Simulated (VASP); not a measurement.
Ga, 2 atoms in the cell. The typed cell holds 2 atoms: a = 4.357 Å, b = 4.276 Å, c = 3.171 Å, α = 92.20°, β = 88.98°, γ = 140.75°.  This cell differs from its parent crystal: equal xy, yz and zx shear strains of -3 %.

* Program: VASP 6.6.1
* Task: electric field gradients
* Functional: LDA
* Potentials or basis: VASP PAW LDA potentials, release 64 (Ga_d)
* Cutoff: 520 eV
* k mesh: 12 × 12 × 10
* Occupations: fermi-dirac, width 0.08 eV
* Spin: no spin polarisation
* Dipole correction: no
* Further INCAR settings: ALGO = Normal; EDIFF = 1e-08; NBANDS = 20

Potentials or basis: VASP PAW LDA potentials, release 64 (Ga_d).

Run with:

```bash
$ cat potpaw_LDA.64/Ga_d/POTCAR > POTCAR
$ mpirun -np 1 vasp_std > vasp.out
```

Hardware: 1 thread of Intel(R) Xeon(R) Processor (Emerald Rapids), with other jobs on the host.

How long does it take, and how much memory?

Run time: 5.1 min on 1 thread of Intel(R) Xeon(R) Processor (Emerald Rapids), with other jobs on the host, peak memory 0.49 GiB. Counts: scf iterations 12, k points 724.
